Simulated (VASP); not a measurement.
CrO2:

```
Cr O
1.0
     2.89050    0.00000    0.00000
    -1.44525    2.50325    0.00000
     0.00000    0.00000    4.61725
Cr O
1 2
Direct
  0.00000 0.00000 0.00000
  0.33333 0.66667 0.74214
  0.66667 0.33333 0.25786
```

* Program: VASP 6.6.1
* Task: relaxation of cell and atoms
* Functional: PBE
* Dispersion: D3(BJ)
* Potentials or basis: VASP PAW PBE potentials, release 64 (Cr_pv, O)
* Cutoff: 600 eV
* k mesh: 6 × 6 × 4
* Occupations: gaussian, width 0.1 eV
* Spin: collinear spin, ferromagnetic start
* Starting moments: [3.0, 0.0, 0.0] μB

At the start: pressure -26.2 GPa; volume 11.14 Å³/atom.

**Question.** How do energy, volume and symmetry change on relaxing?

**Answer.** Over 13 steps the energy falls by 314.2 meV/atom and the volume is 10.61 Å³/atom (-4.7 %); space group P-3m1 (No. 164, to 0.1 Å) before and after; moment 2.00 μB per cell.

The path:
```
step  energy change (eV)  largest force (eV/Å)  pressure (GPa)  volume (Å³)
   1              0.0000                3.6075          -26.22        33.41
   2              0.1274                3.9813           70.62        25.30
   3             -0.8020                0.9221            4.27        29.03
   4             -0.8053                0.7266            6.66        28.83
   5             -0.8053                0.6410            7.73        28.74
   6             -0.9163                0.2741            2.13        29.93
   7             -0.9229                0.1467            0.43        30.32
   8             -0.9229                0.1568            0.60        30.29
   9             -0.9286                0.0914            0.83        30.48
  10             -0.9381                0.1020            1.83        31.06
  11             -0.9392                0.1877            2.33        31.32
  12             -0.9421                0.0749            0.79        31.65
  13             -0.9426                0.0121           -0.03        31.83
```

Final structure:
```xyz
3
Lattice="2.8852 0.0000 0.0000 -1.4426 2.4986 0.0000 0.0000 0.0000 4.4153" Properties=species:S:1:pos:R:3 pbc="T T T"
Cr   -1.4426    2.4986    4.4153
O     0.0000    1.6658    3.4639
O     1.4426    0.8329    0.9513
```

Caveat: the k points lie up to 0.42 Å⁻¹ apart in the final cell; an empty level that is flat over the whole mesh can mark a ghost state of the potentials, or a narrow d or f band; a cell with one magnetic atom can't hold antiferromagnetic order, which such compounds often take.

A run of the PBE+D3(BJ) cell relaxation behind this (3 atoms in its input) took 3.7 min of wall time on one MPI rank of Intel Xeon Platinum 8259CL (Skylake/Cascade Lake). The command was `mpirun -np 1 vasp_std > vasp.out`. The machine was shared, so the time is rough.
